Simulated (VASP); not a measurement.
# Mn (P6_3/mmc) in VASP: single point with PBE

Aim: the single point of Mn with PBE.

Everything below comes from runs of VASP 6.6.1. Logs are shortened: lines on timing, memory, paths and dates and some standing lists are left out, and cuts for length are marked.

### Step 1. The cell of the first run

Symmetry: P6_3/mmc, No. 194, hexagonal system. The conventional cell has a = 2.660 Å, b = 2.660 Å, c = 4.280 Å, α = 90.00°, β = 90.00°, γ = 120.00°. Mn (site symmetry -6m2) has 12 Mn at 2.63 to 2.66 Å within 3.5 Å.

This isn't the form of Mn at room conditions, which is a 58-atom cubic cell.

### Step 2. Single point, PBE, non-collinear spin, typed start

File INCAR:

```
PREC = Accurate ; ENCUT = 500
EDIFF = 1E-6 ; ISMEAR = 0
SIGMA = 0.1 ; LREAL = False
LASPH = True ; NELM = 200
ALGO = Normal ; ISIF = 2
LWAVE = False ; LCHARG = False
LNONCOLLINEAR = True ; MAGMOM = 0 0 2.5 0 0 -2.5
LORBIT = 11 ; LMAXMIX = 4
GGA = PE ; NBANDS = 38
GGA_COMPAT = False
```

File KPOINTS:

```
regular mesh
0
Gamma
  5 5 3
```

File POSCAR:

```
Mn
1.0
    2.6600000000      0.0000000000      0.0000000000
   -1.3300000000      2.3036275740      0.0000000000
    0.0000000000      0.0000000000      4.2800000000
Mn
2
Direct
    0.3333333330      0.6666666670      0.2500000000
    0.6666666670      0.3333333330      0.7500000000
```

Potentials or basis: VASP PAW PBE potentials, release 64 (Mn_pv).

Started as:

```sh
$ cat potpaw_PBE.64/Mn_pv/POTCAR > POTCAR
$ mpirun -np 1 vasp_ncl > vasp.out
```

OUTCAR:

```text
PREC = Accurate
   ENCUT = 500
   EDIFF = 1E-6
   ISMEAR = 0
   LREAL = False
   LASPH = True
   NELM = 200
   ISIF = 2
   LNONCOLLINEAR = True
   LORBIT = 11
   GGA = PE

 ion  position               nearest neighbor table
   1  0.333  0.667  0.250-   2 2.63   2 2.63   2 2.63   2 2.63   2 2.63   2 2.63
   2  0.667  0.333  0.750-   1 2.63   1 2.63   1 2.63   1 2.63   1 2.63   1 2.63

  LATTYP: Found a hexagonal cell.
 ALAT       =     2.6600000000
 C/A-ratio  =     1.6090225564

  Lattice vectors:

 A1 = (   2.6600000000,   0.0000000000,   0.0000000000)
 A2 = (  -1.3300000000,   2.3036275740,   0.0000000000)
 A3 = (   0.0000000000,   0.0000000000,   4.2800000000)

Analysis of symmetry for initial positions (statically):
=====================================================================
 Subroutine PRICEL returns:
 Original cell was already a primitive cell.

 Routine SETGRP: Setting up the symmetry group for a
 hexagonal supercell.

 Subroutine GETGRP returns: Found 24 space group operations
 (whereof 12 operations were pure point group operations)
 out of a pool of 24 trial point group operations.

The static configuration has the point symmetry D_3d.
 The point group associated with its full space group is D_6h.

Analysis of symmetry for dynamics (positions and initial velocities):
=====================================================================
 Subroutine PRICEL returns:
 Original cell was already a primitive cell.

 Routine SETGRP: Setting up the symmetry group for a
 hexagonal supercell.

 Subroutine GETGRP returns: Found 24 space group operations
 (whereof 12 operations were pure point group operations)
 out of a pool of 24 trial point group operations.

The dynamic configuration has the point symmetry D_3d.
 The point group associated with its full space group is D_6h.

Analysis of structural, dynamic, and magnetic symmetry:
=====================================================================
 Subroutine PRICEL returns:
 Original cell was already a primitive cell.

 Routine SETGRP: Setting up the symmetry group for a
 hexagonal supercell.

 Subroutine GETGRP returns: Found 12 space group operations
 (whereof  6 operations were pure point group operations)
 out of a pool of 24 trial point group operations.

The overall configuration has the point symmetry D_3 .
 The point group associated with its full space group is D_3h.

 Subroutine INISYM returns: Found 12 space group operations
 (whereof  6 operations are pure point group operations),
 and found     1 'primitive' translations

----------------------------------------------------------------------------------------

                                     Primitive cell

  volume of cell :      26.2263

  direct lattice vectors                    reciprocal lattice vectors
     2.660000000  0.000000000  0.000000000     0.375939850  0.217048973  0.000000000
    -1.330000000  2.303627574  0.000000000     0.000000000  0.434097947  0.000000000
     0.000000000  0.000000000  4.280000000     0.000000000  0.000000000  0.233644860

  length of vectors
     2.660000000  2.660000000  4.280000000     0.434097947  0.434097947  0.233644860

  position of ions in fractional coordinates (direct lattice)
     0.333333333  0.666666667  0.250000000
     0.666666667  0.333333333  0.750000000

  ion indices of the primitive-cell ions
   primitive index   ion index
                 1           1
                 2           2

----------------------------------------------------------------------------------------

 KPOINTS: regular mesh

Automatic generation of k-mesh.
 Grid dimensions read from file:
 generate k-points for:    5    5    3

 Generating k-lattice:

  Cartesian coordinates                     Fractional coordinates (reciprocal lattice)
     0.075187970  0.043409795  0.000000000     0.200000000  0.000000000  0.000000000
     0.000000000  0.086819589  0.000000000     0.000000000  0.200000000  0.000000000
     0.000000000  0.000000000  0.077881620     0.000000000  0.000000000  0.333333333

  Length of vectors
     0.086819589  0.086819589  0.077881620

  Shift w.r.t. Gamma in fractional coordinates (k-lattice)
     0.000000000  0.000000000  0.000000000

 Subroutine IBZKPT returns following result:
 ===========================================

 Found     14 irreducible k-points:

 Following reciprocal coordinates:
            Coordinates               Weight
  0.000000  0.000000  0.000000      1.000000
  0.200000 -0.000000  0.000000      6.000000
  0.400000 -0.000000  0.000000      6.000000
  0.200000  0.200000  0.000000      3.000000
 -0.200000 -0.200000  0.000000      3.000000
  0.400000  0.200000  0.000000      3.000000
 -0.400000 -0.200000  0.000000      3.000000
  0.000000  0.000000  0.333333      2.000000
  0.200000 -0.000000  0.333333     12.000000
  0.400000 -0.000000  0.333333     12.000000
  0.200000  0.200000  0.333333      6.000000
 -0.200000 -0.200000 -0.333333      6.000000
  0.400000  0.200000  0.333333      6.000000
 -0.400000 -0.200000 -0.333333      6.000000
   k-points           NKPTS =     14   k-points in BZ     NKDIM =     14   number of bands    NBANDS=     38
   number of dos      NEDOS =    301   number of ions     NIONS =      2
   total plane-waves  NPLWV =  12800
   dimension x,y,z NGX =    20 NGY =   20 NGZ =   32
   dimension x,y,z NGXF=    40 NGYF=   40 NGZF=   64
   ions per type =               2
   NGX,Y,Z   is equivalent  to a cutoff of  12.50, 12.50, 12.43 a.u.
   NGXF,Y,Z  is equivalent  to a cutoff of  25.00, 25.00, 24.86 a.u.
 SYSTEM =  unknown system
   PREC   = accura    normal or accurate (medium, high low for compatibility)
   ISTART =      0    job   : 0-new  1-cont  2-samecut
   ICHARG =      2    charge: 1-file 2-atom 10-const
   ISPIN  =      1    spin polarized calculation?
   LNONCOLLINEAR =      T non collinear calculations
   LSORBIT =      F    spin-orbit coupling
   LASPH  =      T    aspherical Exc in radial PAW
   ENCUT  =  500.0 eV  36.75 Ry    6.06 a.u.   4.85  4.85  7.80*2*pi/ulx,y,z
   NELM   =    200;   NELMIN=  2; NELMDL= -5     # of ELM steps
   EDIFF  = 0.1E-05   stopping-criterion for ELM
   LREAL  =      F    real-space projection
[... 7 lines left out ...]
   TEBEG  =    0.0;   TEEND  =   0.0 temperature during run
   PSTRESS=    0.0 pullay stress
   NELECT =      26.0000    total number of electrons
   NUPDOWN=      -1.0000    fix difference up-down
   EMIN   =  10.00;   EMAX   =-10.00  energy-range for DOS
   EFERMI =   0.00;   METHOD = LEGACY
   ISMEAR =     0;   SIGMA  =   0.10  broadening in eV -4-tet -1-fermi 0-gaus
   EFERMI_NEDOS =   21; number of points for ismear=-14 and -15
   IALGO  =     38    algorithm
   IMIX   =      4    mixing-type and parameters
     AMIX     =   0.40;   BMIX     =  1.00
     AMIX_MAG =   1.60;   BMIX_MAG =  1.00
  volume/ion in A,a.u.               =      13.11        88.49
  Fermi-wavevector in a.u.,A,eV,Ry     =   1.632375  3.084742 36.254759  2.664650
  Thomas-Fermi vector in A             =   2.724356
   LORBIT       =     11    0 simple, 1 ext, 2 COOP (PROOUT), +10 PAW based schemes
   GGA     = PE    functional components
   LHFCALC =     F    Hartree Fock is set to
   AEXX    =    0.0000 exact exchange contribution
   IVDW    =     0    specifies the selected vdW correction
   LEPSILON=     F    determine dielectric tensor
   LRPA    =     F    only Hartree local field effects (RPA)
 Gauss-broadening in eV      SIGMA  =   0.10
  energy-cutoff  :      500.00
  volume of cell :       26.23
 maximum number of plane-waves:      1374
   NGX =  9   NGY =  9   NGZ = 15

 number of electron      26.0000027 magnetization       0.0000000      0.0000000      0.0000000

 number of electron      26.0000027 magnetization      -0.0000000     -0.0000000     -0.0000000

 number of electron      26.0000027 magnetization       0.0000000      0.0000000     -0.0000000

 number of electron      26.0000027 magnetization      -0.0000000      0.0000000     -0.0000000

 Free energy of the ion-electron system (eV)
  ---------------------------------------------------
  ext. energy  EPLUGINS =         0.00000000
  ---------------------------------------------------
  free energy    TOTEN  =       -17.49794928 eV

  energy without entropy =      -17.48852767  energy(sigma->0) =      -17.49323848

 E-fermi :   8.1587     XC(G=0): -12.8216

 val. band max:        8.1476988081   @ k =   0.0000   0.0000   0.0000
 cond. band min:       8.1774678324   @ k =   0.2000  -0.0000   0.0000
 fundamental gap:      0.0297690243
 Fermi energy:         8.1587291007

 k-point     1 :       0.0000    0.0000    0.0000
  band No.  band energies     occupation
      1     -40.6764      1.00000
      2     -40.6764      1.00000
      3     -40.4393      1.00000
      4     -40.4393      1.00000
      5     -40.4393      1.00000
      6     -40.4393      1.00000
[... 30 lines left out ...]
     37      15.3296      0.00000
     38      15.3296      0.00000
[... 531 lines left out ...]
     37      16.3960      0.00000
     38      16.3961      0.00000

------------------------ aborting loop because EDIFF is reached ----------------------------------------

  FORCE on cell =-STRESS in cart. coord.  units (eV):
  Direction    XX          YY          ZZ          XY          YZ          ZX
  --------------------------------------------------------------------------------------
  -------------------------------------------------------------------------------------
  Total       -4.7622863     -4.7622863     -3.5692924      0.0000000      0.0000000      0.0000000
  in kB     -290.9299319   -290.9299319   -218.0494693      0.0000000      0.0000000      0.0000000
  external PRESSURE =    -266.6364443 kB  Pullay stress =       0.0000000 kB

 VOLUME and BASIS-vectors are now :
 -----------------------------------------------------------------------------
  energy-cutoff  :      500.00
  volume of cell :       26.23
      direct lattice vectors                 reciprocal lattice vectors
     2.660000000  0.000000000  0.000000000     0.375939850  0.217048973  0.000000000
    -1.330000000  2.303627574  0.000000000     0.000000000  0.434097947  0.000000000
     0.000000000  0.000000000  4.280000000     0.000000000  0.000000000  0.233644860

 POSITION                                       TOTAL-FORCE (eV/Angst)
 -----------------------------------------------------------------------------------
     -0.00000      1.53575      1.07000         0.000000     -0.000000     -0.000000
      1.33000      0.76788      3.21000        -0.000000      0.000000      0.000000
 -----------------------------------------------------------------------------------
    total drift:                                0.000000     -0.000000      0.000000

  FREE ENERGIE OF THE ION-ELECTRON SYSTEM (eV)
  ---------------------------------------------------
  free  energy   TOTEN  =       -17.4979492796 eV

  energy  without entropy=      -17.4885276714  energy(sigma->0) =      -17.49323848

 total charge

# of ion       s       p       d       tot
------------------------------------------
    1        0.359   6.279   5.030  11.667
    2        0.359   6.279   5.030  11.667
--------------------------------------------------
tot          0.717  12.557  10.060  23.334

 magnetization (x)

# of ion       s       p       d       tot
------------------------------------------
    1        0.000   0.000   0.000   0.000
    2        0.000  -0.000   0.000  -0.000
--------------------------------------------------
tot          0.000  -0.000   0.000  -0.000

 magnetization (y)

# of ion       s       p       d       tot
------------------------------------------
    1        0.000   0.000   0.000   0.000
    2        0.000   0.000  -0.000  -0.000
--------------------------------------------------
tot          0.000   0.000   0.000   0.000

 magnetization (z)

# of ion       s       p       d       tot
------------------------------------------
    1        0.013   0.029   1.614   1.656
    2       -0.013  -0.029  -1.614  -1.656
--------------------------------------------------
tot          0.000  -0.000   0.000   0.000
```

Run time: 1.8 min. Hardware: 1 thread of Intel Xeon 8481C, shared host; peak memory 0.2 GiB.

Results:

| Quantity | Value |
| --- | --- |
| Free energy | -17.4979 eV |
| Pressure | -26.7 GPa |
| Band gap on the k mesh | zero (bands 26 and 27 overlap by 0.86 eV) |
| Net moment | 0.00 μB per cell |
| Valence electrons inside the program's atomic spheres | Mn 11.67 |

Moments on the atoms (μB; x, y, z):
```
Mn   0.00  0.00  1.66
Mn   0.00  0.00 -1.66
```

Caveat: the k points lie up to 0.55 Å⁻¹ apart, too coarse for converged energies and pressures of a metal.

The gap in the log of VASP goes by the Fermi energy; the results here count the filled bands.